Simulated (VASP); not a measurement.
Wanted: the native input for a VASP 6.6.1 run.

- Task: single point
- Functional: PBE
- Potentials or basis: VASP PAW PBE potentials, release 64 (Si)
- Cutoff: 400 eV
- k mesh: 2 × 2 × 2
- Occupations: gaussian, width 0.05 eV
- Spin: no spin polarisation
- Dipole correction: no
- Further INCAR settings: ALGO = Normal; EDIFF = 1e-06; NBANDS = 48

The structure of Si (a cell with a defect) lies in POSCAR:

```
Si
1.0
    0.0000000000      5.4300000000      5.4300000000
    5.4300000000      0.0000000000      5.4300000000
    5.4300000000      5.4300000000      0.0000000000
Si
17
Direct
   -0.0165105893      0.0096094843      0.0057962247
    0.1228265193      0.1262419890      0.1332484346
    0.0081177716     -0.0149142726      0.5040052486
    0.1257769797      0.1230176796      0.6198270718
    0.0028202578      0.4984003683      0.0022226519
    0.1185755064      0.6310215470      0.1262081031
    0.0063838858      0.4948940147      0.4979428177
    0.1327530387      0.6115296501      0.6285462247
    0.5063779926      0.0092048803      0.0069124309
    0.6157966851      0.1650970534      0.1094244936
    0.5123425414      0.0032865562      0.4765539595
    0.6367523020      0.1226302026      0.6200961326
    0.4923770718      0.5357625230     -0.0147323204
    0.6302993554      0.6302122468      0.1267636280
    0.5063937385      0.4944029466      0.4985755064
    0.6345304788      0.6242678637      0.6123503683
    0.3636977901      0.9253270718      0.8542211786
```

One way to write it, as run:

INCAR

```
ALGO     = Normal         # electronic algorithm
EDIFF    = 1E-6           # SCF threshold, eV
ENCUT    = 400            # plane-wave cutoff, eV
GGA      = PE             # functional
GGA_COMPAT= F            
ISIF     = 2              # what is computed and relaxed
ISMEAR   = 0              # smearing method
LASPH    = T              # aspherical terms in the spheres
LCHARG   = F              # write CHGCAR
LREAL    = F              # projectors in reciprocal space
LWAVE    = F              # write WAVECAR
NBANDS   = 48             # bands
NELM     = 120            # most SCF steps
PREC     = Accurate       # precision mode
SIGMA    = 0.05           # smearing width, eV
```

KPOINTS

```
k-points
0
Gamma
  2 2 2
```

Potentials or basis: VASP PAW PBE potentials, release 64 (Si).

Launch:

```sh
$ cat potpaw_PBE.64/Si/POTCAR > POTCAR
$ mpirun -np 1 vasp_std > vasp.out
```

It gave:

| Item | Value |
| --- | --- |
| Pressure | 5.1 GPa |
| Largest force | 0.268 eV/Å |
| Band gap on the k mesh | zero (bands 34 and 35 overlap by 0.16 eV) |

Caveat: the k points lie up to 0.50 Å⁻¹ apart.

Run time: 78 s on 1 thread of Intel Xeon 8481C, with other jobs on the host, peak memory 0.34 GiB.
